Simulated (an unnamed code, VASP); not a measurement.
SiC: VASP beside the unnamed code

Contents of INCAR:

```
ALGO     = Normal         # electronic algorithm
EDIFF    = 1E-7           # SCF threshold, eV
ENCUT    = 520            # plane-wave cutoff, eV
GGA      = PS             # functional
ISIF     = 2              # what is computed and relaxed
ISMEAR   = -1             # smearing method
IVDW     = 13             # dispersion correction
LASPH    = T              # aspherical terms in the spheres
LCHARG   = F              # write CHGCAR
LREAL    = F              # projectors in reciprocal space
LWAVE    = F              # write WAVECAR
NBANDS   = 36             # bands
NELM     = 80             # most SCF steps
PREC     = Accurate       # precision mode
SIGMA    = 0.05           # smearing width, eV
```

KPOINTS

```
k-points
0
Gamma
  10 10 2
```

POSCAR

```
SiC
1.0
    3.1154972861      0.0000000000      0.0000000000
   -1.5577486430      2.6980997952      0.0000000000
    0.0000000000      0.0000000000     15.2704665040
Si C
6 6
Direct
    0.6666666667      0.3333333333      0.4583000000
    0.3333333333      0.6666666667      0.9583000000
    0.6666666667      0.3333333333      0.7917000000
    0.3333333333      0.6666666667      0.2917000000
    0.0000000000      0.0000000000      0.6250000000
    0.0000000000      0.0000000000      0.1250000000
    0.6666666667      0.3333333333      0.3333000000
    0.3333333333      0.6666666667      0.8333000000
    0.6666666667      0.3333333333      0.6667000000
    0.3333333333      0.6666666667      0.1667000000
    0.0000000000      0.0000000000      0.5000000000
    0.0000000000      0.0000000000      0.0000000000
```

Contents of input.yaml:

```yaml
crystal:
  lattice:
    - [3.1154972861, 0.0, 0.0]
    - [-1.557748643, 2.6980997952, 0.0]
    - [0.0, 0.0, 15.270466504]
  atoms:
    - { symbol: Si, position: [0.6666666667, 0.3333333333, 0.4583] }
    - { symbol: Si, position: [0.3333333333, 0.6666666667, 0.9583] }
    - { symbol: Si, position: [0.6666666667, 0.3333333333, 0.7917] }
    - { symbol: Si, position: [0.3333333333, 0.6666666667, 0.2917] }
    - { symbol: Si, position: [0.0, 0.0, 0.625] }
    - { symbol: Si, position: [0.0, 0.0, 0.125] }
    - { symbol: C, position: [0.6666666667, 0.3333333333, 0.3333] }
    - { symbol: C, position: [0.3333333333, 0.6666666667, 0.8333] }
    - { symbol: C, position: [0.6666666667, 0.3333333333, 0.6667] }
    - { symbol: C, position: [0.3333333333, 0.6666666667, 0.1667] }
    - { symbol: C, position: [0.0, 0.0, 0.5] }
    - { symbol: C, position: [0.0, 0.0, 0.0] }
hamiltonian:
  xc: pbesol
  pseudopotentials: { kind: paw }
  dispersion: d4
kpoints:
  mp_grid: { grid: [10, 10, 2] }
scf:
  occupations: { method: fermi_dirac, width: 0.05 }
output:
  forces: true
  stress: true
  eigenvalues: true
```

Alike in both runs: task single point; functional PBEsol; dispersion D4; k mesh 10 × 10 × 2; occupations fermi-dirac, width 0.05 eV; no spin polarisation.

|  | VASP | unnamed code |
| --- | --- | --- |
| version | VASP 6.6.1 | unnamed code |
| potentials or method | VASP PAW PBE potentials, release 64 (Si, C) | unnamed-code PAW |
| plane-wave cutoff (eV) | 520 | 420 |
| valence electrons in the cell | 48 | 48 |

VASP gave:

```
gap on the k mesh at the Fermi level (eV)                     : 1.91
least direct gap on the mesh (eV)                             : 3.01
pressure (GPa)                                                : -9.1
traceless stress, the component that is largest in VASP (GPa) : 0.50
rms of the force components (eV/Å)                            : 0.038
```

**Question.** Which values does the unnamed code return?

**Answer.** gap on the k mesh at the Fermi level (eV): 1.92; least direct gap on the mesh (eV): 3.01; pressure (GPa): -9.4; traceless stress, the component that is largest in VASP (GPa): 0.50; rms of the force components (eV/Å): 0.038.

VASP's potentials were made for PBE, not for PBEsol. Atom by atom the forces differ by 0.000 eV/Å (rms over components).

Cost of the runs:

- unnamed code: 4.6 s of wall time on 2 threads of an Arm Neoverse V2, started by `dft run input.yaml --threads 2 --pin off --max-ram 5120MiB --backend cpu --events-out ev --progress --plain --runs-dir out`.

Each time is that of a single run on a shared host, so it is rough. A run may also have computed things that aren't shown. The unnamed code was a development build.
